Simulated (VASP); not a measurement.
# BeH2 (I4/mmm) in VASP: relaxation of cell and atoms with PBE

Aim: the relaxation of cell and atoms of BeH2 with PBE.

Program: VASP 6.6.1. These are calculated values, not measurements. Logs are shortened: lines on timing, memory, paths and dates and some standing lists are left out, and cuts for length are marked.

## (1) The cell of the first run

The structure is tetragonal, space group I4/mmm (No. 139). The conventional cell has a = 2.283 Å, b = 2.283 Å, c = 7.901 Å, α = 90.00°, β = 90.00°, γ = 90.00°. Be (site symmetry 4/mmm) has 8 H at 1.96 Å and 4 Be at 2.28 Å within 2.6 Å. Within 2.6 Å of H (site symmetry 4mm) lie 4 Be at 1.96 Å and 9 H at 2.24 to 2.35 Å.

The cell was generated, and may not be a known phase.

## (2) Relaxation of cell and atoms, PBE

The input, INCAR:

```
SYSTEM = BeH2
ALGO = Normal ; EDIFF = 1E-7
EDIFFG = -0.08 ; ENCUT = 1230
GGA = PE ; GGA_COMPAT = .FALSE.
IBRION = 2 ; ISIF = 3
ISMEAR = 0 ; LASPH = .TRUE.
LCHARG = .FALSE. ; LREAL = .FALSE.
LWAVE = .FALSE. ; NELM = 120
NELMIN = 4 ; NSW = 36
PREC = Accurate ; SIGMA = 0.15
```

The input, KPOINTS:

```
k-points
0
G
  8 8 8
  0 0 0
```

The input, POSCAR:

```
BeH2
1.0
   -1.1416143500      1.1416143500      3.9502884800
    1.1416143500     -1.1416143500      3.9502884800
    1.1416143500      1.1416143500     -3.9502884800
Be H
1 2
Direct
    0.0000000000      0.0000000000      0.0000000000
    0.3582315400      0.3582315400      0.0000000000
    0.6417684600      0.6417684600      0.0000000000
```

Potentials or basis: VASP PAW PBE potentials, release 64 (Be, H_h).

Launch:

```console
> cat potpaw_PBE.64/Be/POTCAR potpaw_PBE.64/H_h/POTCAR > POTCAR
> mpirun -np 1 vasp_std > vasp.out
```

OUTCAR:

```text
SYSTEM = BeH2
   EDIFF = 1E-7
   EDIFFG = -0.08
   ENCUT = 1230
   GGA = PE
   IBRION = 2
   ISIF = 3
   ISMEAR = 0
   LASPH = .TRUE.
   LREAL = .FALSE.
   NELM = 120
   NELMIN = 4
   NSW = 36
   PREC = Accurate

 ion  position               nearest neighbor table
   1  0.000  0.000  0.000-
   2  0.358  0.358  0.000-
   3  0.642  0.642  0.000-

  LATTYP: Found a body centered tetragonal cell.
 ALAT       =     2.2832287000
 C/A-ratio  =     3.4602652638

  Lattice vectors:

 A1 = (  -1.1416143500,   1.1416143500,   3.9502884800)
 A2 = (   1.1416143500,  -1.1416143500,   3.9502884800)
 A3 = (   1.1416143500,   1.1416143500,  -3.9502884800)

Analysis of symmetry for initial positions (statically):
=====================================================================
 Subroutine PRICEL returns:
 Original cell was already a primitive cell.

 Routine SETGRP: Setting up the symmetry group for a
 body centered tetragonal supercell.

 Subroutine GETGRP returns: Found 16 space group operations
 (whereof 16 operations were pure point group operations)
 out of a pool of 16 trial point group operations.

The static configuration has the point symmetry D_4h.

Analysis of symmetry for dynamics (positions and initial velocities):
=====================================================================
 Subroutine PRICEL returns:
 Original cell was already a primitive cell.

 Routine SETGRP: Setting up the symmetry group for a
 body centered tetragonal supercell.

 Subroutine GETGRP returns: Found 16 space group operations
 (whereof 16 operations were pure point group operations)
 out of a pool of 16 trial point group operations.

The dynamic configuration has the point symmetry D_4h.

 Subroutine INISYM returns: Found 16 space group operations
 (whereof 16 operations are pure point group operations),
 and found     1 'primitive' translations

----------------------------------------------------------------------------------------

                                     Primitive cell

  volume of cell :      20.5934

  direct lattice vectors                    reciprocal lattice vectors
    -1.141614350  1.141614350  3.950288480     0.000000000  0.437976275  0.126573034
     1.141614350 -1.141614350  3.950288480     0.437976275  0.000000000  0.126573034
     1.141614350  1.141614350 -3.950288480     0.437976275  0.437976275  0.000000000

  length of vectors
     4.267475334  4.267475334  4.267475334     0.455899057  0.455899057  0.619391987

  position of ions in fractional coordinates (direct lattice)
     0.000000000  0.000000000  0.000000000
     0.358231540  0.358231540  0.000000000
     0.641768460  0.641768460  0.000000000

  ion indices of the primitive-cell ions
   primitive index   ion index
                 1           1
                 2           2
                 3           3

----------------------------------------------------------------------------------------

 KPOINTS: k-points

Automatic generation of k-mesh.
 Grid dimensions read from file:
 generate k-points for:    8    8    8

 Generating k-lattice:

  Cartesian coordinates                     Fractional coordinates (reciprocal lattice)
     0.000000000  0.054747034  0.015821629     0.125000000  0.000000000  0.000000000
     0.054747034  0.000000000  0.015821629     0.000000000  0.125000000  0.000000000
     0.054747034  0.054747034  0.000000000     0.000000000  0.000000000  0.125000000

  Length of vectors
     0.056987382  0.056987382  0.077423998

  Shift w.r.t. Gamma in fractional coordinates (k-lattice)
     0.000000000  0.000000000  0.000000000

 Subroutine IBZKPT returns following result:
 ===========================================

 Found     59 irreducible k-points:

 Following reciprocal coordinates:
            Coordinates               Weight
  0.000000  0.000000  0.000000      1.000000
  0.125000  0.000000  0.000000      8.000000
  0.250000  0.000000  0.000000      8.000000
  0.375000  0.000000  0.000000      8.000000
  0.500000  0.000000  0.000000      4.000000
  0.125000  0.125000  0.000000      8.000000
[... 16 lines left out ...]
  0.250000  0.125000  0.125000     16.000000
  0.375000  0.125000  0.125000      8.000000
 [... further k-points ...]
   k-points           NKPTS =     59   k-points in BZ     NKDIM =     59   number of bands    NBANDS=      6
   number of dos      NEDOS =    301   number of ions     NIONS =      3
   total plane-waves  NPLWV = 125000
   dimension x,y,z NGX =    50 NGY =   50 NGZ =   50
   dimension x,y,z NGXF=   100 NGYF=  100 NGZF=  100
   ions per type =               1   2
   NGX,Y,Z   is equivalent  to a cutoff of  19.48, 19.48, 19.48 a.u.
   NGXF,Y,Z  is equivalent  to a cutoff of  38.96, 38.96, 38.96 a.u.
 SYSTEM =  BeH2
   PREC   = accura    normal or accurate (medium, high low for compatibility)
   ISTART =      0    job   : 0-new  1-cont  2-samecut
   ICHARG =      2    charge: 1-file 2-atom 10-const
   ISPIN  =      1    spin polarized calculation?
   LNONCOLLINEAR =      F non collinear calculations
   LSORBIT =      F    spin-orbit coupling
   LASPH  =      T    aspherical Exc in radial PAW
   ENCUT  = 1230.0 eV  90.40 Ry    9.51 a.u.  12.20 12.20 12.20*2*pi/ulx,y,z
   NELM   =    120;   NELMIN=  4; NELMDL= -5     # of ELM steps
   EDIFF  = 0.1E-06   stopping-criterion for ELM
   LREAL  =      F    real-space projection
   EDIFFG = -.8E-01   stopping-criterion for IOM
   NSW    =     36    number of steps for IOM
   IBRION =      2    ionic relax: 0-MD 1-quasi-New 2-CG
   NFREE  =      1    steps in history (QN), initial steepest desc. (CG)
   ISIF   =      3    stress and relaxation
   ISYM   =      2    0-nonsym 1-usesym 2-fastsym
   POTIM  = 0.5000    time-step for ionic-motion
   TEBEG  =    0.0;   TEEND  =   0.0 temperature during run
   PSTRESS=    0.0 pullay stress
   NELECT =       4.0000    total number of electrons
   NUPDOWN=      -1.0000    fix difference up-down
   EMIN   =  10.00;   EMAX   =-10.00  energy-range for DOS
   EFERMI =   0.00;   METHOD = LEGACY
   ISMEAR =     0;   SIGMA  =   0.15  broadening in eV -4-tet -1-fermi 0-gaus
   EFERMI_NEDOS =   21; number of points for ismear=-14 and -15
   IALGO  =     38    algorithm
   IMIX   =      4    mixing-type and parameters
     AMIX     =   0.40;   BMIX     =  1.00
     AMIX_MAG =   1.60;   BMIX_MAG =  1.00
  volume/ion in A,a.u.               =       6.86        46.32
  Fermi-wavevector in a.u.,A,eV,Ry     =   0.948096  1.791642 12.230085  0.898886
  Thomas-Fermi vector in A             =   2.076252
   LORBIT       =      0    0 simple, 1 ext, 2 COOP (PROOUT), +10 PAW based schemes
   GGA     = PE    functional components
   LHFCALC =     F    Hartree Fock is set to
   AEXX    =    0.0000 exact exchange contribution
   IVDW    =     0    specifies the selected vdW correction
   LEPSILON=     F    determine dielectric tensor
   LRPA    =     F    only Hartree local field effects (RPA)
 conjugate gradient relaxation of ions
 non-spin polarized calculation
 Gauss-broadening in eV      SIGMA  =   0.15
  energy-cutoff  :     1230.00
  volume of cell :       20.59
 maximum number of plane-waves:      2058
 NGX is ok and might be reduce to    50
   NGX = 25   NGY = 25   NGZ = 25

--------------------------------------- Ionic step        1  -------------------------------------------

 number of electron       4.0000000 magnetization

 Free energy of the ion-electron system (eV)
  ---------------------------------------------------
  ext. energy  EPLUGINS =         0.00000000
  ---------------------------------------------------
  free energy    TOTEN  =        -8.31028091 eV

  energy without entropy =       -8.30599475  energy(sigma->0) =       -8.30813783

------------------------ aborting loop because EDIFF is reached ----------------------------------------

  FORCE on cell =-STRESS in cart. coord.  units (eV):
  Direction    XX          YY          ZZ          XY          YZ          ZX
  --------------------------------------------------------------------------------------
  -------------------------------------------------------------------------------------
  Total       -2.1516966     -2.1516966     -1.3131353      0.0000000      0.0000000      0.0000000
  in kB     -167.4032827   -167.4032827   -102.1627144      0.0000000      0.0000000      0.0000000
  external PRESSURE =    -145.6564266 kB  Pullay stress =       0.0000000 kB
[... 22 lines left out ...]
  energy  without entropy=       -8.3059947452  energy(sigma->0) =       -8.30813783

--------------------------------------- Ionic step        2  -------------------------------------------

 number of electron       4.0000000 magnetization

 E-fermi :   3.2529     XC(G=0):  -9.4671

 val. band max:        3.1712200185   @ k =   0.5000   0.1250   0.0000
 cond. band min:       3.4081164094   @ k =   0.3750   0.2500   0.1250
 fundamental gap:      0.2368963909
 Fermi energy:         3.2529093979

 k-point     1 :       0.0000    0.0000    0.0000
  band No.  band energies     occupation
      1      -8.7074      2.00000
      2      -2.3011      2.00000
      3       4.6909      0.00000
      4      16.1445      0.00000
      5      16.1445      0.00000
      6      17.0168      0.00000

 k-point     2 :       0.1250    0.0000    0.0000
  band No.  band energies     occupation
      1      -8.2970      2.00000
      2      -2.0087      2.00000
      3       5.2400      0.00000
      4      12.8160      0.00000
      5      15.2796      0.00000
      6      16.5155      0.00000
[... 232 lines left out ...]
  energy  without entropy=       -8.4870419217  energy(sigma->0) =       -8.48925341

--------------------------------------- Ionic step        3  -------------------------------------------

 number of electron       4.0000000 magnetization

 Free energy of the ion-electron system (eV)
  ---------------------------------------------------
  ext. energy  EPLUGINS =         0.00000000
  ---------------------------------------------------
  free energy    TOTEN  =        -8.56792665 eV

  energy without entropy =       -8.56287232  energy(sigma->0) =       -8.56539948

 E-fermi :   3.9476     XC(G=0):  -9.7290

 val. band max:        3.8819005300   @ k =   0.5000   0.1250   0.0000
 cond. band min:       4.0748680830   @ k =   0.3750   0.2500   0.1250
 fundamental gap:      0.1929675529
 Fermi energy:         3.9476395489

 k-point     1 :       0.0000    0.0000    0.0000
  band No.  band energies     occupation
      1      -8.8846      2.00000
      2      -2.2923      2.00000
      3       5.3882      0.00000
      4      17.7753      0.00000
      5      17.7753      0.00000
      6      19.0944      0.00000

 k-point     2 :       0.1250    0.0000    0.0000
  band No.  band energies     occupation
      1      -8.4543      2.00000
      2      -1.9601      2.00000
      3       5.9566      0.00000
      4      14.1887      0.00000
      5      17.1064      0.00000
      6      18.1830      0.00000
[... 228 lines left out ...]
  FREE ENERGIE OF THE ION-ELECTRON SYSTEM (eV)
  ---------------------------------------------------
  free  energy   TOTEN  =        -8.5679266499 eV

  energy  without entropy=       -8.5628723185  energy(sigma->0) =       -8.56539948

 reached required accuracy - stopping structural energy minimisation
```

It took 1.8 min on 1 thread of AMD EPYC 7R13 (Zen 3), shared host; peak memory 0.36 GiB.

Results:

```
Free energy                           : -8.5679 eV
Relaxed volume                        : 5.71 Å³/atom
Relaxed cell                          : a = 4.074 Å, b = 4.074 Å, c = 4.074 Å, α = 149.73°, β = 149.73°, γ = 43.34°
Space group after relaxing (to 0.1 Å) : I4/mmm (No. 139)
Energy gained by relaxing             : 85.9 meV/atom
Ionic steps                           : 3
Pressure after relaxing               : -1.1 GPa
Largest force after relaxing          : 0.075 eV/Å
Band gap on the k mesh                : zero (bands 2 and 3 overlap by 1.89 eV)
```

Forces on the atoms (eV/Å):
```
Be   0.000  0.000  0.000
H    0.000  0.000  0.075
H    0.000  0.000 -0.075
```

Stress tensor (GPa, compression positive):
```
-2.09  0.00  0.00
 0.00 -2.09  0.00
 0.00  0.00  1.04
```

The path:
| step | energy change (eV) | largest force (eV/Å) | pressure (GPa) | volume (Å³) |
| --- | --- | --- | --- | --- |
| 1 | 0.0000 | 0.7072 | -14.57 | 20.59 |
| 2 | -0.1812 | 0.4293 | -9.02 | 18.79 |
| 3 | -0.2576 | 0.0753 | -1.05 | 17.14 |

Final structure:
```
Be H
1.0
    -1.06386    1.06386    3.78610
     1.06386   -1.06386    3.78610
     1.06386    1.06386   -3.78610
Be H
1 2
Cartesian
  0.0000 0.0000 0.0000
  0.0000 0.0000 2.7776
  0.0000 0.0000 4.7945
```

Levels at points of the mesh, in eV from the Fermi level:
| k point | band 1 | band 2 | band 3 | band 4 | band 5 | band 6 |
| --- | --- | --- | --- | --- | --- | --- |
| (0.00, 0.00, 0.00) | -12.83 | -6.24 | 1.44 | 13.83 | 13.83 | 15.15 |
| (0.50, 0.00, 0.00) | -8.20 | -2.59 | -0.13 | 1.86 | 8.32 | 14.30 |
| (0.50, 0.50, 0.00) | -1.34 | 0.35 | 0.70 | 2.20 | 8.91 | 9.84 |
| (0.50, 0.50, 0.50) | -11.48 | -9.55 | 9.86 | 9.86 | 13.62 | 13.62 |

Caveat: the volume moved by over 15 % at a fixed basis, so the end points are rough; the relaxation stopped at a loose force limit of 0.08 eV/Å, so its end isn't a converged minimum.

The gap in the log of VASP goes by the Fermi energy; the results here count the filled bands.